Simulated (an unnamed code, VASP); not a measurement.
# Ge: VASP beside the unnamed code

```
Ge
1.0
     0.00000    2.82891    2.82891
     2.82891    0.00000    2.82891
     2.82891    2.82891    0.00000
Ge
2
Cartesian
  4.2434 4.2434 4.2434
  2.8289 2.8289 2.8289
```

Alike in both runs: task relaxation of cell and atoms; functional PBE-based screened hybrid with a share of 0.25 of exact exchange and HFSCREEN = 0.3; k mesh 4 × 4 × 4; occupations fermi-dirac, width 0.05 eV; no spin polarisation.

```csv
,VASP,unnamed code
version,VASP 6.6.1,unnamed code
potentials or method,"VASP PAW PBE potentials, release 64 (Ge_d)",unnamed-code PAW
plane-wave cutoff (eV),600,420
valence electrons in the cell,28,28
```

```csv
,VASP,unnamed code,unnamed code less VASP
"gap on the k mesh at the Fermi level, each at its own relaxed structure (eV)",0.59,0.57,-0.014
relaxed volume (Å³/atom),23.10,23.10,0.000
relaxed length of the cell vector where the two differ most in proportion (Å),4.028,4.028,0.0000
```

VASP's potentials were made for PBE, not for PBE-based screened hybrid.

The k mesh is coarse, so the values compare programs but aren't converged. Noted on the unnamed code's run: the plane-wave basis is chosen anew once the cell has moved, so the energies of steps on either side of that aren't comparable.

Time and hardware:

|  | VASP | unnamed code |
| --- | --- | --- |
| wall time | not given | 64 s |
| run on | 1 core | 2 threads |
| processor | Intel Xeon 6975P-C (Granite Rapids) | Intel Xeon at 2.5 GHz (Skylake/Cascade Lake) |
| launch command | `mpirun -np 1 vasp_std > vasp.out` | `dft run input.yaml --threads 2 --pin off --max-ram 5632MiB --backend cpu --events-out ev --progress --plain --runs-dir out` |

Each run was timed once on a host shared with other jobs, which can slow it. The unnamed code's time covers its whole relaxation, of 4 steps. The unnamed code was a development build.
